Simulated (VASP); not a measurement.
Runs of VASP 6.6.1 on Cu. The structure is that of space group P6/mmm (No. 191), or close to it. The cells are those of the table. This isn't the form of Cu at room conditions, which is fcc.

```csv
task,cell,k mesh,cutoff (eV),gap on the mesh (eV),pressure (GPa)
single point,"a = 4.162, b = 4.162, c = 2.500 Å, angles 90.0, 90.0, 120.0°, 3 atoms",12 × 12 × 16,520,none,0.8
single point,"a = 4.217, b = 4.217, c = 2.533 Å, angles 90.0, 90.0, 120.0°, 3 atoms",12 × 12 × 16,520,none,-3.8
single point,"a = 4.322, b = 4.322, c = 2.596 Å, angles 90.0, 90.0, 120.0°, 3 atoms",12 × 12 × 16,520,none,(a)
single point,"a = 4.106, b = 4.106, c = 2.466 Å, angles 90.0, 90.0, 120.0°, 3 atoms",12 × 12 × 16,520,none,6.1
relaxation of cell and atoms,"relaxed from a = 4.056, b = 4.056, c = 2.486 Å, angles 90.0, 90.0, 120.0°, 3 atoms",9 × 9 × 13,600,none,0.0
```

Alike in all rows: level revPBE; potentials or basis VASP PAW PBE potentials, release 64 (Cu); no spin polarisation; smearing fermi-dirac 0.1 eV.

**Question.** Fill in the values left out.

**Answer.** (a) -9.9.

Caveats: the PAW data sets were made with another functional, which shifts forces and pressure a little; the cell stands under tension (at least some runs); the cell stands under pressure (at least some runs).

A gap of «none» marks levels without a gap at the run's occupations.

Wall-clock times with 3 atoms in the input: revPBE single point (4 runs), 80 s to 1.8 min each; revPBE cell relaxation, 3.7 min. They ran on one MPI rank of AMD EPYC 9R14 (Zen 4). Launch command: `mpirun -np 1 vasp_std > vasp.out`. The times give a sense of scale, and aren't a controlled comparison. The hosts were shared, so the times are rough.
